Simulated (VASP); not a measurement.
A run of VASP 6.6.1 is set up as follows.

File POSCAR:

```
Al3GaN4
1.0
    4.5347018593      0.0332891688     -0.1656150015
    0.0332891688      4.2797504639      0.1042481380
   -0.1656150015      0.1042481380      4.5791561307
Al Ga N
3 1 4
Direct
    0.5239203280      0.5386768418      0.0234041614
    0.4891909163      0.0020986747      0.4860482523
    0.0206744957      0.5103269657      0.5129003103
   -0.0246676980      0.0024199381     -0.0221011836
    0.7785431194      0.7003218826      0.3083095873
    0.7276645978      0.2318527919      0.7278666476
    0.2585178679      0.7370908273      0.6918071828
    0.2261563729      0.2772120779      0.2717650420
```

File INCAR.step1:

```
SYSTEM = Al3GaN4
ALGO = Normal
EDIFF = 1E-4
ENCUT = 520
GGA = PE
ISMEAR = 0
LASPH = .True.
LCHARG = .False.
LREAL = .False.
LWAVE = .True.
NBANDS = 31
NELM = 60
PREC = Accurate
SIGMA = 0.05
```

File INCAR.step2:

```
SYSTEM = Al3GaN4
ALGO = Normal
EDIFF = 1E-7
ENCUT = 520
ISIF = 2
ISMEAR = 0
ISTART = 1
LASPH = .True.
LCHARG = .True.
LELF = .True.
LMIXTAU = .True.
LREAL = .False.
LVHAR = .True.
LWAVE = .False.
METAGGA = R2SCAN
NBANDS = 31
NELM = 60
PREC = Accurate
SIGMA = 0.05
```

Contents of KPOINTS:

```
k-points
0
Gamma
  6 6 6
  0 0 0
```

Potentials or basis: VASP PAW PBE potentials, release 64 (Al, Ga_d, N).

The run is started by

```console
$ cat potpaw_PBE.64/Al/POTCAR potpaw_PBE.64/Ga_d/POTCAR potpaw_PBE.64/N/POTCAR > POTCAR
$ cp INCAR.step1 INCAR
$ mpirun -np 1 vasp_std > vasp.out
$ cp INCAR.step2 INCAR
$ mpirun -np 1 vasp_std > vasp.out
```

Estimate the largest force.

12.137 eV/Å.

What does it give for the band gap on the k mesh?

2.59 eV.

Forces in eV/Å, atoms in the order of the input:
```
Al  -1.935 -2.317 -1.407
Al   0.407 -0.260 -0.144
Al   1.205 -6.848  2.162
Ga   2.429 -0.753  2.229
N   -7.302  6.612 -7.089
N    0.092  2.472  1.150
N    3.032  2.552  6.234
N    2.072 -1.458 -3.134
```

Caveat: the cell differs from its parent crystal (atoms moved at random and the cell strained at random); the PAW data sets were made with another functional, which shifts forces and pressure a little. A k mesh can miss the band edges.

Cost: the r2SCAN single point behind this (8 atoms in its input) took 20 min of wall time on one MPI rank of AMD EPYC 7R13 (Zen 3). The host was shared with other jobs, which can slow a run.
